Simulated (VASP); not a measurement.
Here is a VASP 6.6.1 calculation.

Contents of INCAR:

```
PREC = Accurate
ENCUT = 400
EDIFF = 1E-6
ISMEAR = 0
SIGMA = 0.02
LREAL = F
LASPH = T
NELM = 120
ALGO = Normal
ISIF = 2
LWAVE = F
LCHARG = F
LDIPOL = T
IDIPOL = 3
DIPOL = 0.5 0.5 0.500
GGA = PE
IVDW = 12
NBANDS = 19
GGA_COMPAT = F
NELMDL = -8
```

File KPOINTS:

```
regular mesh
0
Gamma
  9 9 1
```

Contents of POSCAR:

```
ZrS2
1.0
    3.3650000000      0.0000000000      0.0000000000
   -1.6825000000      2.9141754837      0.0000000000
    0.0000000000      0.0000000000     32.0000000000
Zr S
1 2
Direct
    0.0000000000      0.0000000000      0.5000000000
    0.3333333333      0.6666666667      0.5513750000
    0.3333333333      0.6666666667      0.4486250000
```

Potentials or basis: VASP PAW PBE potentials, release 64 (Zr_sv, S).

Launch:

```console
$ cat potpaw_PBE.64/Zr_sv/POTCAR potpaw_PBE.64/S/POTCAR > POTCAR
$ mpirun -np 1 vasp_std > vasp.out
```

(1) Predict the band gap on the k mesh.

(2) Predict the largest force.

(3) Predict the dispersion energy per atom.

Answers

(1) 0.91 eV (least direct gap 1.06 eV).

(2) 0.287 eV/Å.

(3) -0.280 eV.

The PBE+D3(BJ) single point behind this (3 atoms in its input) took 69 s on one MPI rank of Intel Xeon 8481C. The host was shared with other jobs, which can slow a run.
